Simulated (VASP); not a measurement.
BN:

```
CELL_PARAMETERS angstrom
2.48834 0.00000 0.00000
-1.24417 2.15497 0.00000
0.00000 0.00000 6.49548
ATOMIC_POSITIONS crystal
B 0.33359 0.66641 0.25000
B 0.66641 0.33359 0.75000
N 0.33422 0.66578 0.75000
N 0.66578 0.33422 0.25000
```

Base run:

| Property | Result |
| --- | --- |
| Program | VASP 6.6.1 |
| Functional | LDA |
| Potentials or basis | VASP PAW LDA potentials, release 64 (B, N) |
| Cutoff | 600 eV |
| k mesh | 13 × 13 × 5 |
| Occupations | fermi-dirac, width 0.01 eV |
| Spin | no spin polarisation |

Its results: band gap on the k mesh 4.07 eV (least direct gap 4.46 eV); pressure 0.5 GPa; largest force 0.214 eV/Å.

The run is repeated on the same cell with these changes: functional from LDA to PBE; potentials or basis from VASP PAW LDA potentials, release 64 (B, N) to VASP PAW PBE potentials, release 64 (B, N). What comes out?

Band gap on the k mesh 4.27 eV (least direct gap 4.65 eV); pressure 8.4 GPa; largest force 0.217 eV/Å.

Caveats: the stress differs along the axes, from 4 to 11 GPa (at least some runs); this functional lacks dispersion, which binds layers or chains, so the pressure and a relaxed spacing across them are unreliable (at least some runs).

A k mesh can miss the band edges.

Wall times with 4 atoms in the input: LDA single point, 2.4 min; PBE single point, 2.5 min. They ran on one MPI rank of Intel Xeon 8259CL. Launch command: `mpirun -np 1 vasp_std > vasp.out`. This isn't a like-for-like benchmark. The hosts were shared with other jobs, which can slow a run.
